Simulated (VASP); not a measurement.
# Ca2CuOsC6N6 (Fm-3m) in VASP: a series of runs

Runs on Ca2CuOsC6N6. Level: PBE. Tasks: single point.

All numbers are computed with VASP 6.6.1; they aren't measurements. Logs are shortened: lines on timing, memory, paths and dates and some standing lists are left out, and cuts for length are marked.

## Step 1: The cell of the first run

The structure is cubic, space group Fm-3m (No. 225). Conventional cell: a = 10.144 Å, b = 10.144 Å, c = 10.144 Å, α = 90.00°, β = 90.00°, γ = 90.00°. Ca (site symmetry -43m) has 12 N at 3.63 Å and 12 C at 3.64 Å and 4 Cu at 4.39 Å and 4 Os at 4.39 Å within 4.8 Å. Cu (site symmetry m-3m) has 6 C at 1.92 Å within 2.5 Å. Os (site symmetry m-3m) has 6 N at 1.99 Å within 2.6 Å. Within 1.6 Å of C (site symmetry 4mm) lie 1 N at 1.17 Å. N (site symmetry 4mm) has 1 C at 1.17 Å within 1.6 Å.

## Step 2: Single point, PBE, collinear spin

File INCAR:

```
SYSTEM = Ca2CuOsC6N6
PREC = Accurate
ENCUT = 520
EDIFF = 1E-6
ISMEAR = 0
SIGMA = 0.1
LREAL = Auto
LASPH = .TRUE.
NELM = 150
ALGO = Normal
ISIF = 2
LWAVE = .FALSE.
LCHARG = .TRUE.
ISPIN = 2
MAGMOM = 0 0 1 -1 0 0 0 0 0 0 0 0 0 0 0 0
LORBIT = 11
LMAXMIX = 4
GGA = PE
LELF = .TRUE.
LVHAR = .TRUE.
NBANDS = 64
```

File KPOINTS:

```
Automatic mesh
0
G
  4 4 4
  0 0 0
```

File POSCAR:

```
Ca2CuOsC6N6
1.0
    0.0000000000      5.0720000000      5.0720000000
    5.0720000000      0.0000000000      5.0720000000
    5.0720000000      5.0720000000      0.0000000000
Ca Cu Os C N
2 1 1 6 6
Direct
    0.2500000000      0.2500000000      0.2500000000
    0.7500000000      0.7500000000      0.7500000000
    0.0000000000      0.0000000000      0.0000000000
    0.5000000000      0.5000000000      0.5000000000
    0.8110212900      0.1889787100      0.1889787100
    0.1889787100      0.8110212900      0.1889787100
    0.1889787100      0.1889787100      0.8110212900
    0.1889787100      0.8110212900      0.8110212900
    0.8110212900      0.1889787100      0.8110212900
    0.8110212900      0.8110212900      0.1889787100
    0.6956821800      0.3043178200      0.3043178200
    0.3043178200      0.6956821800      0.3043178200
    0.3043178200      0.3043178200      0.6956821800
    0.3043178200      0.6956821800      0.6956821800
    0.6956821800      0.3043178200      0.6956821800
    0.6956821800      0.6956821800      0.3043178200
```

Potentials or basis: VASP PAW PBE potentials, release 64 (Ca_sv, Cu, Os, C, N).

Launch:

```sh
$ cat potpaw_PBE.64/Ca_sv/POTCAR potpaw_PBE.64/Cu/POTCAR potpaw_PBE.64/Os/POTCAR potpaw_PBE.64/C/POTCAR potpaw_PBE.64/N/POTCAR > POTCAR
$ mpirun -np 1 vasp_std > vasp.out
```

OUTCAR:

```text
SYSTEM = Ca2CuOsC6N6
   PREC = Accurate
   ENCUT = 520
   EDIFF = 1E-6
   ISMEAR = 0
   LREAL = Auto
   LASPH = .TRUE.
   NELM = 150
   ISIF = 2
   ISPIN = 2
   LORBIT = 11
   GGA = PE

 ion  position               nearest neighbor table
   1  0.250  0.250  0.250-
   2  0.750  0.750  0.750-
   3  0.000  0.000  0.000-   5 1.92   6 1.92   7 1.92   8 1.92   9 1.92  10 1.92
   4  0.500  0.500  0.500-  11 1.99  12 1.99  13 1.99  14 1.99  15 1.99  16 1.99
   5  0.811  0.189  0.189-  11 1.17   3 1.92
   6  0.189  0.811  0.189-  12 1.17   3 1.92
   7  0.189  0.189  0.811-  13 1.17   3 1.92
   8  0.189  0.811  0.811-  14 1.17   3 1.92
   9  0.811  0.189  0.811-  15 1.17   3 1.92
  10  0.811  0.811  0.189-  16 1.17   3 1.92
  11  0.696  0.304  0.304-   5 1.17   4 1.99
  12  0.304  0.696  0.304-   6 1.17   4 1.99
  13  0.304  0.304  0.696-   7 1.17   4 1.99
  14  0.304  0.696  0.696-   8 1.17   4 1.99
  15  0.696  0.304  0.696-   9 1.17   4 1.99
  16  0.696  0.696  0.304-  10 1.17   4 1.99

  LATTYP: Found a face centered cubic cell.
 ALAT       =    10.1440000000

  Lattice vectors:

 A1 = (   0.0000000000,   5.0720000000,   5.0720000000)
 A2 = (   5.0720000000,   0.0000000000,   5.0720000000)
 A3 = (   5.0720000000,   5.0720000000,   0.0000000000)

Analysis of symmetry for initial positions (statically):
=====================================================================
 Subroutine PRICEL returns:
 Original cell was already a primitive cell.

 Routine SETGRP: Setting up the symmetry group for a
 face centered cubic supercell.

 Subroutine GETGRP returns: Found 48 space group operations
 (whereof 48 operations were pure point group operations)
 out of a pool of 48 trial point group operations.

The static configuration has the point symmetry O_h .

Analysis of symmetry for dynamics (positions and initial velocities):
=====================================================================
 Subroutine PRICEL returns:
 Original cell was already a primitive cell.

 Routine SETGRP: Setting up the symmetry group for a
 face centered cubic supercell.

 Subroutine GETGRP returns: Found 48 space group operations
 (whereof 48 operations were pure point group operations)
 out of a pool of 48 trial point group operations.

The dynamic configuration has the point symmetry O_h .

Analysis of structural, dynamic, and magnetic symmetry:
=====================================================================
 Subroutine PRICEL returns:
 Original cell was already a primitive cell.

 Routine SETGRP: Setting up the symmetry group for a
 face centered cubic supercell.

 Subroutine GETGRP returns: Found 48 space group operations
 (whereof 48 operations were pure point group operations)
 out of a pool of 48 trial point group operations.

The overall configuration has the point symmetry O_h .

 Subroutine INISYM returns: Found 48 space group operations
 (whereof 48 operations are pure point group operations),
 and found     1 'primitive' translations

----------------------------------------------------------------------------------------

                                     Primitive cell

  volume of cell :     260.9563

  direct lattice vectors                    reciprocal lattice vectors
     0.000000000  5.072000000  5.072000000    -0.098580442  0.098580442  0.098580442
     5.072000000  0.000000000  5.072000000     0.098580442 -0.098580442  0.098580442
     5.072000000  5.072000000  0.000000000     0.098580442  0.098580442 -0.098580442

  length of vectors
     7.172891188  7.172891188  7.172891188     0.170746334  0.170746334  0.170746334

  position of ions in fractional coordinates (direct lattice)
     0.250000000  0.250000000  0.250000000
     0.750000000  0.750000000  0.750000000
     0.000000000  0.000000000  0.000000000
     0.500000000  0.500000000  0.500000000
     0.811021290  0.188978710  0.188978710
[... 67 lines left out ...]
   k-points           NKPTS =      8   k-points in BZ     NKDIM =      8   number of bands    NBANDS=     64
   number of dos      NEDOS =    301   number of ions     NIONS =     16
   total plane-waves  NPLWV = 157464
   dimension x,y,z NGX =    54 NGY =   54 NGZ =   54
   dimension x,y,z NGXF=   108 NGYF=  108 NGZF=  108
   ions per type =               2   1   1   6   6
   NGX,Y,Z   is equivalent  to a cutoff of  12.52, 12.52, 12.52 a.u.
   NGXF,Y,Z  is equivalent  to a cutoff of  25.03, 25.03, 25.03 a.u.
 SYSTEM =  Ca2CuOsC6N6
   PREC   = accura    normal or accurate (medium, high low for compatibility)
   ISTART =      0    job   : 0-new  1-cont  2-samecut
   ICHARG =      2    charge: 1-file 2-atom 10-const
   ISPIN  =      2    spin polarized calculation?
   LNONCOLLINEAR =      F non collinear calculations
   LSORBIT =      F    spin-orbit coupling
   LASPH  =      T    aspherical Exc in radial PAW
   ENCUT  =  520.0 eV  38.22 Ry    6.18 a.u.  13.34 13.34 13.34*2*pi/ulx,y,z
   NELM   =    150;   NELMIN=  2; NELMDL= -5     # of ELM steps
   EDIFF  = 0.1E-05   stopping-criterion for ELM
   LREAL  =      T    real-space projection
   EDIFFG = 0.1E-04   stopping-criterion for IOM
   NSW    =      0    number of steps for IOM
   IBRION =     -1    ionic relax: 0-MD 1-quasi-New 2-CG
   NFREE  =      0    steps in history (QN), initial steepest desc. (CG)
   ISIF   =      2    stress and relaxation
   ISYM   =      2    0-nonsym 1-usesym 2-fastsym
   POTIM  = 0.5000    time-step for ionic-motion
   TEBEG  =    0.0;   TEEND  =   0.0 temperature during run
   PSTRESS=    0.0 pullay stress
   NELECT =      93.0000    total number of electrons
   NUPDOWN=      -1.0000    fix difference up-down
   EMIN   =  10.00;   EMAX   =-10.00  energy-range for DOS
   EFERMI =   0.00;   METHOD = LEGACY
   ISMEAR =     0;   SIGMA  =   0.10  broadening in eV -4-tet -1-fermi 0-gaus
   EFERMI_NEDOS =   21; number of points for ismear=-14 and -15
   IALGO  =     38    algorithm
   IMIX   =      4    mixing-type and parameters
     AMIX     =   0.40;   BMIX     =  1.00
     AMIX_MAG =   1.60;   BMIX_MAG =  1.00
  volume/ion in A,a.u.               =      16.31       110.06
  Fermi-wavevector in a.u.,A,eV,Ry     =   1.160682  2.193371 18.329532  1.347183
  Thomas-Fermi vector in A             =   2.297262
   LORBIT       =     11    0 simple, 1 ext, 2 COOP (PROOUT), +10 PAW based schemes
   GGA     = PE    functional components
   LHFCALC =     F    Hartree Fock is set to
   AEXX    =    0.0000 exact exchange contribution
   IVDW    =     0    specifies the selected vdW correction
   LEPSILON=     F    determine dielectric tensor
   LRPA    =     F    only Hartree local field effects (RPA)
 spin polarized calculation
 Gauss-broadening in eV      SIGMA  =   0.10
  energy-cutoff  :      520.00
  volume of cell :      260.96
 maximum number of plane-waves:      7060
 NGX is ok and might be reduce to    54

 number of electron      93.0000019 magnetization      -0.0065668

 number of electron      93.0000019 magnetization       0.0039079

 Free energy of the ion-electron system (eV)
  ---------------------------------------------------
  ext. energy  EPLUGINS =         0.00000000
  ---------------------------------------------------
  free energy    TOTEN  =      -114.59113625 eV

  energy without entropy =     -114.57077227  energy(sigma->0) =     -114.58095426

 E-fermi :   4.0113     XC(G=0):  -8.7771

 val. band max:        3.8809013575   @ k =  -0.2500   0.2500   0.0000
 cond. band min:       4.0713485860   @ k =   0.5000   0.2500   0.0000
 fundamental gap:      0.1904472286
 Fermi energy:         4.0113472765

 spin component 1

 k-point     1 :       0.0000    0.0000    0.0000
  band No.  band energies     occupation
      1     -40.5270      1.00000
      2     -40.5268      1.00000
      3     -21.4687      1.00000
      4     -21.4687      1.00000
      5     -21.4687      1.00000
      6     -21.4664      1.00000
[... 477 lines left out ...]
     57       5.1578      0.00000
     58       5.1578      0.00000
 Fermi energy:         4.0113472765

 spin component 2

 k-point     1 :       0.0000    0.0000    0.0000
  band No.  band energies     occupation
      1     -40.5263      1.00000
      2     -40.5261      1.00000
      3     -21.4680      1.00000
      4     -21.4680      1.00000
      5     -21.4680      1.00000
      6     -21.4656      1.00000
[... 477 lines left out ...]
     57       5.1594      0.00000
     58       5.1594      0.00000
 [bands above 58 left out]

------------------------ aborting loop because EDIFF is reached ----------------------------------------

  FORCE on cell =-STRESS in cart. coord.  units (eV):
  Direction    XX          YY          ZZ          XY          YZ          ZX
  --------------------------------------------------------------------------------------
  -------------------------------------------------------------------------------------
  Total       16.6458947     16.6458947     16.6458947      0.0000000      0.0000000      0.0000000
  in kB      102.1997878    102.1997878    102.1997878      0.0000000      0.0000000      0.0000000
  external PRESSURE =     102.1997878 kB  Pullay stress =       0.0000000 kB

 VOLUME and BASIS-vectors are now :
 -----------------------------------------------------------------------------
  energy-cutoff  :      520.00
  volume of cell :      260.96
      direct lattice vectors                 reciprocal lattice vectors
     0.000000000  5.072000000  5.072000000    -0.098580442  0.098580442  0.098580442
     5.072000000  0.000000000  5.072000000     0.098580442 -0.098580442  0.098580442
     5.072000000  5.072000000  0.000000000     0.098580442  0.098580442 -0.098580442

 POSITION                                       TOTAL-FORCE (eV/Angst)
 -----------------------------------------------------------------------------------
      2.53600      2.53600      2.53600        -0.000000      0.000000     -0.000000
      7.60800      7.60800      7.60800         0.000000      0.000000      0.000000
      0.00000      0.00000      0.00000         0.000000      0.000000     -0.000000
      5.07200      5.07200      5.07200         0.000000      0.000000      0.000000
      1.91700      5.07200      5.07200         0.965339      0.000000      0.000000
      5.07200      1.91700      5.07200         0.000000      0.965339      0.000000
[... 8 lines left out ...]
      5.07200      7.05700      5.07200         0.000000     -1.760540      0.000000
      5.07200      5.07200      7.05700         0.000000      0.000000     -1.760540
 -----------------------------------------------------------------------------------
    total drift:                               -0.000000     -0.000000     -0.000000

  FREE ENERGIE OF THE ION-ELECTRON SYSTEM (eV)
  ---------------------------------------------------
  free  energy   TOTEN  =      -114.5911362516 eV

  energy  without entropy=     -114.5707722714  energy(sigma->0) =     -114.58095426

 total charge

# of ion       s       p       d       tot
------------------------------------------
    1        2.045   5.803   0.150   7.998
    2        2.045   5.803   0.150   7.998
    3        0.488   0.811   9.203  10.501
    4        0.594   0.929   6.278   7.802
    5        0.982   1.614   0.000   2.596
    6        0.982   1.614   0.000   2.596
[... 8 lines left out ...]
   15        1.308   2.626   0.000   3.934
   16        1.308   2.626   0.000   3.934
--------------------------------------------------
tot         18.915  38.786  15.780  73.481

 magnetization (x)

# of ion       s       p       d       tot
------------------------------------------
    1        0.000   0.000   0.000   0.001
    2        0.000   0.000   0.000   0.001
    3        0.000   0.000  -0.001  -0.001
    4        0.000  -0.000  -0.000  -0.000
    5       -0.000  -0.000   0.000  -0.000
    6       -0.000  -0.000   0.000  -0.000
[... 8 lines left out ...]
   15        0.000   0.000   0.000   0.000
   16        0.000   0.000   0.000   0.000
--------------------------------------------------
tot          0.000   0.000   0.000   0.001
```

Run time: 19 min. Hardware: 1 thread of Oxide Virtual Turin-like, shared host; peak memory 0.58 GiB.

What came out:

| Item | Value |
| --- | --- |
| Free energy | -114.5911 eV |
| Pressure | 10.2 GPa |
| Largest force | 1.761 eV/Å |
| Net moment | 0.00 μB per cell |
| Valence electrons inside the program's atomic spheres | Ca 8.00; Cu 10.50; Os 7.80; C 2.60; N 3.93 |

Forces in eV/Å, atoms in the order of the input:
```
Ca   0.000  0.000  0.000
Ca   0.000  0.000  0.000
Cu   0.000  0.000  0.000
Os   0.000  0.000  0.000
C    0.965  0.000  0.000
C    0.000  0.965  0.000
C    0.000  0.000  0.965
C   -0.965  0.000  0.000
C    0.000 -0.965  0.000
C    0.000  0.000 -0.965
N    1.761  0.000  0.000
N    0.000  1.761  0.000
N    0.000  0.000  1.761
N   -1.761  0.000  0.000
N    0.000 -1.761  0.000
N    0.000  0.000 -1.761
```

Caveat: the cell stands under pressure; spin-orbit coupling is left out, which moves the levels of the heavy elements; forces of over 1 eV/Å act on the atoms, so gaps and moduli don't describe the material at rest.

## Step 3: Single point, PBE, collinear spin

This run uses another cell than the first one, of 18.87 Å³/atom.

File INCAR:

```
ALGO     = Normal         # electronic algorithm
EDIFF    = 1E-6           # SCF threshold, eV
ENCUT    = 520            # plane-wave cutoff, eV
GGA      = PE             # functional
ISIF     = 2              # what is computed and relaxed
ISMEAR   = 0              # smearing method
ISPIN    = 2              # spin polarisation
LASPH    = True           # aspherical terms in the spheres
LCHARG   = True           # write CHGCAR
LELF     = True           # ELF
LMAXMIX  = 4              # l up to which the mixer works
LORBIT   = 11             # projections on sites
LREAL    = Auto         
LVHAR    = True         
LWAVE    = False          # write WAVECAR
MAGMOM   = 0 0 1 -1 0 0 0 0 0 0 0 0 0 0 0 0 # initial moments
NBANDS   = 64             # bands
NELM     = 150            # most SCF steps
PREC     = Accurate       # precision mode
SIGMA    = 0.1            # smearing width, eV
```

File KPOINTS:

```
k-points
0
Gamma
  4 4 4
```

File POSCAR:

```
Ca2CuOsC6N6
1.0
    0.0000000000      5.3249946338      5.3249946338
    5.3249946338      0.0000000000      5.3249946338
    5.3249946338      5.3249946338      0.0000000000
Ca Cu Os C N
2 1 1 6 6
Direct
    0.2500000000      0.2500000000      0.2500000000
    0.7500000000      0.7500000000      0.7500000000
    0.0000000000      0.0000000000      0.0000000000
    0.5000000000      0.5000000000      0.5000000000
    0.7968808460      0.2031191540      0.2031191540
    0.2031191540      0.7968808460      0.2031191540
    0.2031191540      0.2031191540      0.7968808460
    0.2031191540      0.7968808460      0.7968808460
    0.7968808460      0.2031191540      0.7968808460
    0.7968808460      0.7968808460      0.2031191540
    0.6857921185      0.3142078815      0.3142078815
    0.3142078815      0.6857921185      0.3142078815
    0.3142078815      0.3142078815      0.6857921185
    0.3142078815      0.6857921185      0.6857921185
    0.6857921185      0.3142078815      0.6857921185
    0.6857921185      0.6857921185      0.3142078815
```

Potentials or basis: VASP PAW PBE potentials, release 64 (Ca_sv, Cu, Os, C, N).

Launch:

```sh
$ cat potpaw_PBE.64/Ca_sv/POTCAR potpaw_PBE.64/Cu/POTCAR potpaw_PBE.64/Os/POTCAR potpaw_PBE.64/C/POTCAR potpaw_PBE.64/N/POTCAR > POTCAR
$ mpirun -np 1 vasp_std > vasp.out
```

It took 32 min on 1 thread of Oxide Virtual Turin-like, shared host; peak memory 0.67 GiB.

The run converged. Its results:

| Item | Value |
| --- | --- |
| Free energy | -116.4939 eV |
| Pressure | 0.6 GPa |
| Largest force | 0.283 eV/Å |
| Net moment | 0.00 μB per cell |
| Valence electrons inside the program's atomic spheres | Ca 7.96; Cu 9.90; Os 7.82; C 2.53; N 3.91 |

Forces in eV/Å, atoms in the order of the input:
```
Ca   0.000  0.000  0.000
Ca   0.000  0.000  0.000
Cu   0.000  0.000  0.000
Os   0.000  0.000  0.000
C   -0.283  0.000  0.000
C    0.000 -0.283  0.000
C    0.000  0.000 -0.283
C    0.283  0.000  0.000
C    0.000  0.283  0.000
C    0.000  0.000  0.283
N    0.154  0.000  0.000
N    0.000  0.154  0.000
N    0.000  0.000  0.154
N   -0.154  0.000  0.000
N    0.000 -0.154  0.000
N    0.000  0.000 -0.154
```

Levels at points of the mesh, in eV from the Fermi level:
Spin up:
```tsv
k point	band 42	band 43	band 44	band 45	band 46	band 47	band 48	band 49	band 50	band 51
(0.00, 0.00, 0.00)	-1.66	-1.66	-1.66	-0.86	-0.55	-0.55	0.33	0.33	0.42	0.53
(0.50, 0.00, 0.00)	-1.91	-1.85	-1.85	-0.36	-0.36	0.08	0.17	0.56	0.56	0.57
(0.50, 0.50, 0.00)	-1.74	-1.59	-1.59	-0.47	-0.44	0.05	0.38	0.59	0.61	0.65
```
Spin down:
| k point | band 44 | band 45 | band 46 | band 47 | band 48 | band 49 |
| --- | --- | --- | --- | --- | --- | --- |
| (0.00, 0.00, 0.00) | -1.66 | -0.87 | -0.55 | -0.55 | 0.33 | 0.33 |
| (0.50, 0.00, 0.00) | -1.85 | -0.36 | -0.36 | 0.08 | 0.17 | 0.56 |
| (0.50, 0.50, 0.00) | -1.59 | -0.47 | -0.44 | 0.05 | 0.38 | 0.59 |

Caveat: spin-orbit coupling is left out, which moves the levels of the heavy elements. With open d or f shells a metallic result of PBE can be an artefact of self-interaction; +U or a hybrid may open a gap.
